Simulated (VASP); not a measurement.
# ZnO (P6_3mc) in VASP: notebook

The runs below take ZnO through relaxation of the atoms, with PBEsol.

All numbers are computed with VASP 6.6.1; they aren't measurements. Logs are shortened: lines on timing, memory, paths and dates and some standing lists are left out, and cuts for length are marked.

## Step 1: The cell of the first run

Symmetry: P6_3mc, No. 186, hexagonal system. Conventional cell: a = 3.214 Å, b = 3.214 Å, c = 5.292 Å, α = 90.00°, β = 90.00°, γ = 120.00°. Zn (site symmetry 3m) has 4 O at 1.97 to 1.98 Å within 2.6 Å. Within 2.6 Å of O (site symmetry 3m) lie 4 Zn at 1.97 to 1.98 Å.

## Step 2: Relaxation of the atoms, PBEsol (strained cell)

File INCAR:

```
PREC = Accurate ; ENCUT = 520
EDIFF = 1E-7 ; ISMEAR = 0
SIGMA = 0.02 ; LREAL = F
LASPH = T ; NELM = 120
ALGO = Normal ; ISIF = 2
LWAVE = F ; LCHARG = F
GGA = PS ; IBRION = 2
NSW = 60 ; EDIFFG = -0.002
GGA_COMPAT = F ; NELMIN = 4
```

File KPOINTS:

```
regular mesh
0
Gamma
  9 9 4
```

File POSCAR:

```
ZnO
1.0
    3.2139250982      0.0000000000      0.0000000000
   -1.6069625491      2.7833407809      0.0000000000
    0.0000000000      0.0000000000      5.2924157721
Zn O
2 2
Direct
    0.3333333333      0.6666666667      0.0041973022
    0.6666666667      0.3333333333      0.5041973022
    0.3333333333      0.6666666667      0.3778026978
    0.6666666667      0.3333333333      0.8778026978
```

Potentials or basis: VASP PAW PBE potentials, release 64 (Zn, O).

The run is started by

```
> cat potpaw_PBE.64/Zn/POTCAR potpaw_PBE.64/O/POTCAR > POTCAR
> mpirun -np 1 vasp_std > vasp.out
```

OUTCAR:

```text
PREC = Accurate
   ENCUT = 520
   EDIFF = 1E-7
   ISMEAR = 0
   LREAL = F
   LASPH = T
   NELM = 120
   ISIF = 2
   GGA = PS
   IBRION = 2
   NSW = 60
   EDIFFG = -0.002
   NELMIN = 4

 ion  position               nearest neighbor table
   1  0.333  0.667  0.004-   4 1.97   4 1.97   4 1.97   3 1.98
   2  0.667  0.333  0.504-   3 1.97   3 1.97   3 1.97   4 1.98
   3  0.333  0.667  0.378-   2 1.97   2 1.97   2 1.97   1 1.98
   4  0.667  0.333  0.878-   1 1.97   1 1.97   1 1.97   2 1.98

  LATTYP: Found a hexagonal cell.
 ALAT       =     3.2139250982
 C/A-ratio  =     1.6467140989

  Lattice vectors:

 A1 = (   3.2139250982,   0.0000000000,   0.0000000000)
 A2 = (  -1.6069625491,   2.7833407809,   0.0000000000)
 A3 = (   0.0000000000,   0.0000000000,   5.2924157721)

Analysis of symmetry for initial positions (statically):
=====================================================================
 Subroutine PRICEL returns:
 Original cell was already a primitive cell.

 Routine SETGRP: Setting up the symmetry group for a
 hexagonal supercell.

 Subroutine GETGRP returns: Found 12 space group operations
 (whereof  6 operations were pure point group operations)
 out of a pool of 24 trial point group operations.

The static configuration has the point symmetry C_3v.
 The point group associated with its full space group is C_6v.

Analysis of symmetry for dynamics (positions and initial velocities):
=====================================================================
 Subroutine PRICEL returns:
 Original cell was already a primitive cell.

 Routine SETGRP: Setting up the symmetry group for a
 hexagonal supercell.

 Subroutine GETGRP returns: Found 12 space group operations
 (whereof  6 operations were pure point group operations)
 out of a pool of 24 trial point group operations.

The dynamic configuration has the point symmetry C_3v.
 The point group associated with its full space group is C_6v.

 Subroutine INISYM returns: Found 12 space group operations
 (whereof  6 operations are pure point group operations),
 and found     1 'primitive' translations

----------------------------------------------------------------------------------------

                                     Primitive cell

  volume of cell :      47.3430

  direct lattice vectors                    reciprocal lattice vectors
     3.213925098  0.000000000  0.000000000     0.311146019  0.179640238  0.000000000
    -1.606962549  2.783340781  0.000000000     0.000000000  0.359280476  0.000000000
     0.000000000  0.000000000  5.292415772     0.000000000  0.000000000  0.188949630

  length of vectors
     3.213925098  3.213925098  5.292415772     0.359280476  0.359280476  0.188949630

  position of ions in fractional coordinates (direct lattice)
     0.333333333  0.666666667  0.004197302
     0.666666667  0.333333333  0.504197302
     0.333333333  0.666666667  0.377802698
     0.666666667  0.333333333  0.877802698

  ion indices of the primitive-cell ions
   primitive index   ion index
                 1           1
                 2           2
                 3           3
                 4           4

----------------------------------------------------------------------------------------

 KPOINTS: regular mesh

Automatic generation of k-mesh.
 Grid dimensions read from file:
 generate k-points for:    9    9    4

 Generating k-lattice:

  Cartesian coordinates                     Fractional coordinates (reciprocal lattice)
     0.034571780  0.019960026  0.000000000     0.111111111  0.000000000  0.000000000
     0.000000000  0.039920053  0.000000000     0.000000000  0.111111111  0.000000000
     0.000000000  0.000000000  0.047237407     0.000000000  0.000000000  0.250000000

  Length of vectors
     0.039920053  0.039920053  0.047237407

  Shift w.r.t. Gamma in fractional coordinates (k-lattice)
     0.000000000  0.000000000  0.000000000

 Subroutine IBZKPT returns following result:
 ===========================================

 Found     36 irreducible k-points:

 Following reciprocal coordinates:
            Coordinates               Weight
  0.000000  0.000000  0.000000      1.000000
  0.111111  0.000000  0.000000      6.000000
  0.222222 -0.000000  0.000000      6.000000
  0.333333  0.000000  0.000000      6.000000
  0.444444 -0.000000  0.000000      6.000000
  0.111111  0.111111  0.000000      6.000000
[... 16 lines left out ...]
  0.333333  0.222222  0.250000     24.000000
  0.333333  0.333333  0.250000      4.000000
 [... further k-points ...]
   k-points           NKPTS =     36   k-points in BZ     NKDIM =     36   number of bands    NBANDS=     22
   number of dos      NEDOS =    301   number of ions     NIONS =      4
   total plane-waves  NPLWV =  23040
   dimension x,y,z NGX =    24 NGY =   24 NGZ =   40
   dimension x,y,z NGXF=    48 NGYF=   48 NGZF=   80
   ions per type =               2   2
   NGX,Y,Z   is equivalent  to a cutoff of  12.41, 12.41, 12.56 a.u.
   NGXF,Y,Z  is equivalent  to a cutoff of  24.83, 24.83, 25.13 a.u.
 SYSTEM =  unknown system
   PREC   = accura    normal or accurate (medium, high low for compatibility)
   ISTART =      0    job   : 0-new  1-cont  2-samecut
   ICHARG =      2    charge: 1-file 2-atom 10-const
   ISPIN  =      1    spin polarized calculation?
   LNONCOLLINEAR =      F non collinear calculations
   LSORBIT =      F    spin-orbit coupling
   LASPH  =      T    aspherical Exc in radial PAW
   ENCUT  =  520.0 eV  38.22 Ry    6.18 a.u.   5.98  5.98  9.84*2*pi/ulx,y,z
   NELM   =    120;   NELMIN=  4; NELMDL= -5     # of ELM steps
   EDIFF  = 0.1E-06   stopping-criterion for ELM
   LREAL  =      F    real-space projection
   EDIFFG = -.2E-02   stopping-criterion for IOM
   NSW    =     60    number of steps for IOM
   IBRION =      2    ionic relax: 0-MD 1-quasi-New 2-CG
   NFREE  =      1    steps in history (QN), initial steepest desc. (CG)
   ISIF   =      2    stress and relaxation
   ISYM   =      2    0-nonsym 1-usesym 2-fastsym
   POTIM  = 0.5000    time-step for ionic-motion
   TEBEG  =    0.0;   TEEND  =   0.0 temperature during run
   PSTRESS=    0.0 pullay stress
   NELECT =      36.0000    total number of electrons
   NUPDOWN=      -1.0000    fix difference up-down
   EMIN   =  10.00;   EMAX   =-10.00  energy-range for DOS
   EFERMI =   0.00;   METHOD = LEGACY
   ISMEAR =     0;   SIGMA  =   0.02  broadening in eV -4-tet -1-fermi 0-gaus
   EFERMI_NEDOS =   21; number of points for ismear=-14 and -15
   IALGO  =     38    algorithm
   IMIX   =      4    mixing-type and parameters
     AMIX     =   0.40;   BMIX     =  1.00
     AMIX_MAG =   1.60;   BMIX_MAG =  1.00
  volume/ion in A,a.u.               =      11.84        79.87
  Fermi-wavevector in a.u.,A,eV,Ry     =   1.494251  2.823725 30.378910  2.232787
  Thomas-Fermi vector in A             =   2.606548
   LORBIT       =      0    0 simple, 1 ext, 2 COOP (PROOUT), +10 PAW based schemes
   GGA     = PS    functional components
   LHFCALC =     F    Hartree Fock is set to
   AEXX    =    0.0000 exact exchange contribution
   IVDW    =     0    specifies the selected vdW correction
   LEPSILON=     F    determine dielectric tensor
   LRPA    =     F    only Hartree local field effects (RPA)
 conjugate gradient relaxation of ions
 non-spin polarized calculation
 Gauss-broadening in eV      SIGMA  =   0.02
  energy-cutoff  :      520.00
  volume of cell :       47.34
 maximum number of plane-waves:      1290
 NGX is ok and might be reduce to    24

--------------------------------------- Ionic step        1  -------------------------------------------

 number of electron      36.0000022 magnetization

 Free energy of the ion-electron system (eV)
  ---------------------------------------------------
  ext. energy  EPLUGINS =         0.00000000
  ---------------------------------------------------
  free energy    TOTEN  =       -19.40699766 eV

  energy without entropy =      -19.40699766  energy(sigma->0) =      -19.40699766

------------------------ aborting loop because EDIFF is reached ----------------------------------------

  FORCE on cell =-STRESS in cart. coord.  units (eV):
  Direction    XX          YY          ZZ          XY          YZ          ZX
  --------------------------------------------------------------------------------------
  -------------------------------------------------------------------------------------
  Total        0.2798667      0.2798667     -0.3381843      0.0000000     -0.0000000      0.0000000
  in kB        9.4712139      9.4712139    -11.4447944      0.0000000     -0.0000000      0.0000000
  external PRESSURE =       2.4992111 kB  Pullay stress =       0.0000000 kB

 VOLUME and BASIS-vectors are now :
 -----------------------------------------------------------------------------
  energy-cutoff  :      520.00
  volume of cell :       47.34
      direct lattice vectors                 reciprocal lattice vectors
     3.213925098  0.000000000  0.000000000     0.311146019  0.179640238  0.000000000
    -1.606962549  2.783340781  0.000000000     0.000000000  0.359280476  0.000000000
     0.000000000  0.000000000  5.292415772     0.000000000  0.000000000  0.188949630
[... 39 lines left out ...]
 POSITION                                       TOTAL-FORCE (eV/Angst)
 -----------------------------------------------------------------------------------
     -0.00000      1.85556      0.02182         0.000000     -0.000000     -0.002951
      1.60696      0.92778      2.66802        -0.000000      0.000000     -0.002951
     -0.00000      1.85556      1.99989         0.000000     -0.000000      0.002951
      1.60696      0.92778      4.64609        -0.000000      0.000000      0.002951
 -----------------------------------------------------------------------------------
    total drift:                               -0.000000     -0.000000      0.001257

  FREE ENERGIE OF THE ION-ELECTRON SYSTEM (eV)
  ---------------------------------------------------
  free  energy   TOTEN  =       -19.4070064490 eV

  energy  without entropy=      -19.4070064490  energy(sigma->0) =      -19.40700645

--------------------------------------- Ionic step        3  -------------------------------------------

 number of electron      36.0000022 magnetization

 Free energy of the ion-electron system (eV)
  ---------------------------------------------------
  ext. energy  EPLUGINS =         0.00000000
  ---------------------------------------------------
  free energy    TOTEN  =       -19.40700766 eV

  energy without entropy =      -19.40700766  energy(sigma->0) =      -19.40700766

 E-fermi :   1.2092     XC(G=0): -11.2168

 val. band max:        1.1133797922   @ k =   0.0000   0.0000   0.0000
 cond. band min:       1.7678484703   @ k =   0.0000   0.0000   0.0000
 fundamental gap:      0.6544686781
 Fermi energy:         1.2092373833

 k-point     1 :       0.0000    0.0000    0.0000
  band No.  band energies     occupation
      1     -16.9865      2.00000
      2     -16.2651      2.00000
      3      -4.7476      2.00000
      4      -4.6579      2.00000
      5      -4.6271      2.00000
      6      -4.6271      2.00000
[... 14 lines left out ...]
     21       9.0293      0.00000
     22      14.1041      0.00000
[... 552 lines left out ...]
  band No.  band energies     occupation
      1     -16.0920      2.00000
      2     -16.0920      2.00000
      3      -4.6757      2.00000
      4      -4.4979      2.00000
      5      -4.4979      2.00000
      6      -4.1947      2.00000
[... 14 lines left out ...]
     21       8.8489      0.00000
     22       9.0974      0.00000

 [... further k-points ...]

------------------------ aborting loop because EDIFF is reached ----------------------------------------

  FORCE on cell =-STRESS in cart. coord.  units (eV):
  Direction    XX          YY          ZZ          XY          YZ          ZX
  --------------------------------------------------------------------------------------
  -------------------------------------------------------------------------------------
  Total        0.2888328      0.2888328     -0.3620465      0.0000000      0.0000000      0.0000000
  in kB        9.7746454      9.7746454    -12.2523345      0.0000000      0.0000000      0.0000000
  external PRESSURE =       2.4323187 kB  Pullay stress =       0.0000000 kB

 VOLUME and BASIS-vectors are now :
 -----------------------------------------------------------------------------
  energy-cutoff  :      520.00
  volume of cell :       47.34
      direct lattice vectors                 reciprocal lattice vectors
     3.213925098  0.000000000  0.000000000     0.311146019  0.179640238  0.000000000
    -1.606962549  2.783340781  0.000000000     0.000000000  0.359280476  0.000000000
     0.000000000  0.000000000  5.292415772     0.000000000  0.000000000  0.188949630

 POSITION                                       TOTAL-FORCE (eV/Angst)
 -----------------------------------------------------------------------------------
     -0.00000      1.85556      0.02160         0.000000     -0.000000     -0.000077
      1.60696      0.92778      2.66780        -0.000000      0.000000     -0.000077
     -0.00000      1.85556      2.00011         0.000000      0.000000      0.000077
      1.60696      0.92778      4.64632        -0.000000     -0.000000      0.000077
 -----------------------------------------------------------------------------------
    total drift:                               -0.000000     -0.000000      0.001817

  FREE ENERGIE OF THE ION-ELECTRON SYSTEM (eV)
  ---------------------------------------------------
  free  energy   TOTEN  =       -19.4070076583 eV

  energy  without entropy=      -19.4070076583  energy(sigma->0) =      -19.40700766

 reached required accuracy - stopping structural energy minimisation
```

Wall time 1.7 min (1 thread of Intel Xeon 8259CL, shared host); peak memory 0.18 GiB.

What came out:

| Item | Value |
| --- | --- |
| Free energy | -19.4070 eV |
| Energy gained by relaxing | 0.0 meV/atom |
| Ionic steps | 3 |
| Pressure after relaxing | 0.2 GPa |
| Band gap on the k mesh | 0.65 eV |

Final structure:
```
CELL_PARAMETERS angstrom
3.21393 0.00000 0.00000
-1.60696 2.78334 0.00000
0.00000 0.00000 5.29242
ATOMIC_POSITIONS crystal
Zn 0.33333 0.66667 0.00408
Zn 0.66667 0.33333 0.50408
O 0.33333 0.66667 0.37792
O 0.66667 0.33333 0.87792
```

Caveat: the cell differs from its parent crystal (strained cell); semilocal functionals underestimate gaps, and a narrow one can read as zero; the PAW data sets were made with another functional, which shifts forces and pressure a little.

## Step 3: Relaxation of the atoms, PBEsol (strained cell)

File INCAR:

```
SYSTEM = ZnO
ALGO = Normal
EDIFF = 1E-7
EDIFFG = -0.002
ENCUT = 520
GGA = PS
GGA_COMPAT = .False.
IBRION = 2
ISIF = 2
ISMEAR = 0
LASPH = .True.
LCHARG = .False.
LREAL = .False.
LWAVE = .False.
NELM = 120
NELMIN = 4
NSW = 60
PREC = Accurate
SIGMA = 0.02
```

File KPOINTS:

```
k-points
0
Gamma
  9 9 4
  0 0 0
```

File POSCAR:

```
ZnO
1.0
    3.2179207091      0.0000000000      0.0000000000
   -1.6089603546      2.7868010815      0.0000000000
    0.0000000000      0.0000000000      5.2924157721
Zn O
2 2
Direct
    0.3333333333      0.6666666667      0.0015311338
    0.6666666667      0.3333333333      0.5015311338
    0.3333333333      0.6666666667      0.3804688662
    0.6666666667      0.3333333333      0.8804688662
```

Potentials or basis: VASP PAW PBE potentials, release 64 (Zn, O).

The run is started by

```
> cat potpaw_PBE.64/Zn/POTCAR potpaw_PBE.64/O/POTCAR > POTCAR
> mpirun -np 1 vasp_std > vasp.out
```

OUTCAR:

```text
SYSTEM = ZnO
   EDIFF = 1E-7
   EDIFFG = -0.002
   ENCUT = 520
   GGA = PS
   IBRION = 2
   ISIF = 2
   ISMEAR = 0
   LASPH = .True.
   LREAL = .False.
   NELM = 120
   NELMIN = 4
   NSW = 60
   PREC = Accurate

 ion  position               nearest neighbor table
   1  0.333  0.667  0.002-   4 1.97   4 1.97   4 1.97   3 2.01
   2  0.667  0.333  0.502-   3 1.97   3 1.97   3 1.97   4 2.01
   3  0.333  0.667  0.380-   2 1.97   2 1.97   2 1.97   1 2.01
   4  0.667  0.333  0.880-   1 1.97   1 1.97   1 1.97   2 2.01

  LATTYP: Found a hexagonal cell.
 ALAT       =     3.2179207091
 C/A-ratio  =     1.6446694156

  Lattice vectors:

 A1 = (   3.2179207091,   0.0000000000,   0.0000000000)
 A2 = (  -1.6089603546,   2.7868010815,   0.0000000000)
 A3 = (   0.0000000000,   0.0000000000,   5.2924157721)

Analysis of symmetry for initial positions (statically):
=====================================================================
 Subroutine PRICEL returns:
 Original cell was already a primitive cell.

 Routine SETGRP: Setting up the symmetry group for a
 hexagonal supercell.

 Subroutine GETGRP returns: Found 12 space group operations
[... 179 lines left out ...]
  --------------------------------------------------------------------------------------
  -------------------------------------------------------------------------------------
  Total        0.4191312      0.4191312     -0.8182506     -0.0000000      0.0000000      0.0000000
  in kB       14.1489844     14.1489844    -27.6224152     -0.0000000      0.0000000      0.0000000
  external PRESSURE =       0.2251845 kB  Pullay stress =       0.0000000 kB
[... 63 lines left out ...]
--------------------------------------- Ionic step        3  -------------------------------------------

 number of electron      36.0000027 magnetization

 Free energy of the ion-electron system (eV)
  ---------------------------------------------------
  ext. energy  EPLUGINS =         0.00000000
  ---------------------------------------------------
  free energy    TOTEN  =       -19.40767672 eV

  energy without entropy =      -19.40767672  energy(sigma->0) =      -19.40767672

 E-fermi :   1.1802     XC(G=0): -11.2033

 val. band max:        1.0900827191   @ k =   0.0000   0.0000   0.0000
 cond. band min:       1.7429129195   @ k =   0.0000   0.0000   0.0000
 fundamental gap:      0.6528302003
 Fermi energy:         1.1802429633

 k-point     1 :       0.0000    0.0000    0.0000
  band No.  band energies     occupation
      1     -16.9890      2.00000
      2     -16.2697      2.00000
      3      -4.7456      2.00000
      4      -4.6645      2.00000
      5      -4.6383      2.00000
      6      -4.6383      2.00000
[... 589 lines left out ...]
     21       8.8113      0.00000
     22       9.0690      0.00000

 [... further k-points ...]

------------------------ aborting loop because EDIFF is reached ----------------------------------------

  FORCE on cell =-STRESS in cart. coord.  units (eV):
  Direction    XX          YY          ZZ          XY          YZ          ZX
  --------------------------------------------------------------------------------------
  -------------------------------------------------------------------------------------
  Total        0.1674084      0.1674084     -0.4416136     -0.0000000      0.0000000      0.0000000
  in kB        5.6513559      5.6513559    -14.9079446     -0.0000000      0.0000000      0.0000000
  external PRESSURE =      -1.2017443 kB  Pullay stress =       0.0000000 kB
[... 19 lines left out ...]
  FREE ENERGIE OF THE ION-ELECTRON SYSTEM (eV)
  ---------------------------------------------------
  free  energy   TOTEN  =       -19.4076767220 eV

  energy  without entropy=      -19.4076767220  energy(sigma->0) =      -19.40767672

 reached required accuracy - stopping structural energy minimisation
```

Run time: 1.7 min. Hardware: 1 thread of Oxide Virtual Turin-like, shared host; peak memory 0.14 GiB.

Results:

```
Free energy               : -19.4077 eV
Energy gained by relaxing : 1.0 meV/atom
Ionic steps               : 3
Pressure after relaxing   : -0.1 GPa
Band gap on the k mesh    : 0.65 eV
```

Step by step:
```
step  energy change (eV)  largest force (eV/Å)  pressure (GPa)
   1              0.0000                0.1547            0.02
   2             -0.0033                0.0664           -0.08
   3             -0.0040                0.0005           -0.12
```

Final structure:
```xyz
4
Lattice="3.2179 0.0000 0.0000 -1.6090 2.7868 0.0000 0.0000 0.0000 5.2924" Properties=species:S:1:pos:R:3 pbc="T T T"
Zn    0.0000    1.8579    0.0208
Zn    1.6090    0.9289    2.6670
O     0.0000    1.8579    2.0009
O     1.6090    0.9289    4.6471
```

Caveat: the cell differs from its parent crystal (strained cell); semilocal functionals underestimate gaps, and a narrow one can read as zero; the PAW data sets were made with another functional, which shifts forces and pressure a little.
